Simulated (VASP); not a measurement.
Input of a VASP 6.6.1 run:

File INCAR:

```
PREC = Accurate
ENCUT = 400
EDIFF = 1E-6
ISMEAR = 0
SIGMA = 0.05
LREAL = F
LASPH = T
NELM = 120
ALGO = Normal
ISIF = 2
LWAVE = F
LCHARG = F
LDIPOL = T
IDIPOL = 3
DIPOL = 0.5 0.5 0.387
GGA = PE
IVDW = 12
NBANDS = 26
GGA_COMPAT = F
NELMDL = -8
```

File KPOINTS:

```
Automatic mesh
0
Gamma
  6 6 1
```

POSCAR

```
InAs
1.0
    4.3353559979      0.0000000000      0.0000000000
   -2.1676779990      3.7545284287      0.0000000000
    0.0000000000      0.0000000000     18.8390615430
In As
2 2
Direct
    0.3333333333      0.6666666667      0.2744048986
    0.0000000000      1.0000000000      0.5350086850
    0.6666666667      0.3333333333      0.2388654015
    0.3333333333      0.6666666667      0.4994691880
```

Potentials or basis: VASP PAW PBE potentials, release 64 (In_d, As).

Launch:

```console
$ cat potpaw_PBE.64/In_d/POTCAR potpaw_PBE.64/As/POTCAR > POTCAR
$ mpirun -np 1 vasp_std > vasp.out
```

Q: Predict the dispersion energy per atom.

A: -0.170 eV.

Q: Predict the largest force.

A: 0.208 eV/Å.

Q: Estimate the band gap on the k mesh.

A: 0.06 eV.

Forces on the atoms (eV/Å):
```
In   0.000  0.000  0.208
In   0.000  0.000 -0.074
As   0.000  0.000 -0.023
As   0.000  0.000 -0.111
```

Caveat: semilocal functionals underestimate gaps, and a narrow one can read as zero; spin-orbit coupling is left out, which moves the levels of the heavy elements.

Time and hardware: the PBE+D3(BJ) single point behind this (4 atoms in its input) took 73 s (wall time) on one MPI rank of Intel Xeon 8481C. The host was shared with other jobs.
